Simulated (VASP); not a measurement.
# Pt: relaxation of shape and atoms at fixed volume with PBE

Pt:

```
Pt
1.0
    -2.37379    2.37379    1.27907
     2.37379   -2.37379    1.27907
     2.37379    2.37379   -1.27907
Pt
2
Cartesian
  0.0000 -1.1869 -0.3198
  0.0000 1.1869 0.3198
```

| Item | Value |
| --- | --- |
| Program | VASP 6.6.1 |
| Task | relaxation of shape and atoms at fixed volume |
| Functional | PBE |
| Potentials or basis | VASP PAW PBE potentials, release 64 (Pt) |
| Cutoff | 500 eV |
| k mesh | 16 × 16 × 16 |
| Occupations | fermi-dirac, width 0.05 eV |
| Spin | no spin polarisation |
| Dipole correction | no |
| Further INCAR settings | ALGO = Normal; EDIFF = 1e-07; IBRION = 2; EDIFFG = -0.005; NSW = 50; ISIF = 4 |

```yaml
Energy_gained_by_relaxing: 0.0 meV/atom
Ionic_steps: 3
Pressure_after_relaxing: 56.4 GPa
Band_gap_on_the_k_mesh: zero (bands 10 and 11 overlap by 2.41 eV)
```

Final structure:
```
Pt
1.0
    -2.37402    2.37402    1.27882
     2.37402   -2.37402    1.27882
     2.37402    2.37402   -1.27882
Pt
2
Cartesian
  2.3740 1.1870 0.9591
  0.0000 1.1870 0.3197
```

Levels at points of the mesh, in eV from the Fermi level:
```csv
k point,band 6,band 7,band 8,band 9,band 10,band 11,band 12,band 13,band 14
"(0.00, 0.00, 0.00)",-1.73,-1.73,-1.66,-1.66,0.50,1.91,5.12,5.12,13.26
"(0.50, 0.00, 0.00)",-3.40,-2.11,-1.48,-0.45,-0.19,2.68,5.64,7.10,8.47
"(0.50, 0.50, 0.00)",-4.62,-2.78,-2.78,-0.73,-0.73,-0.37,-0.37,12.70,12.70
"(0.50, 0.50, 0.50)",-2.47,-1.43,-1.43,-1.32,-1.32,-1.31,-1.31,5.77,5.77
```

Run time: 4.2 min on 1 thread of Oxide Virtual Turin-like Processor (shared host), peak memory 0.22 GiB.

Caveat: spin-orbit coupling is left out, which moves the levels of the heavy elements.
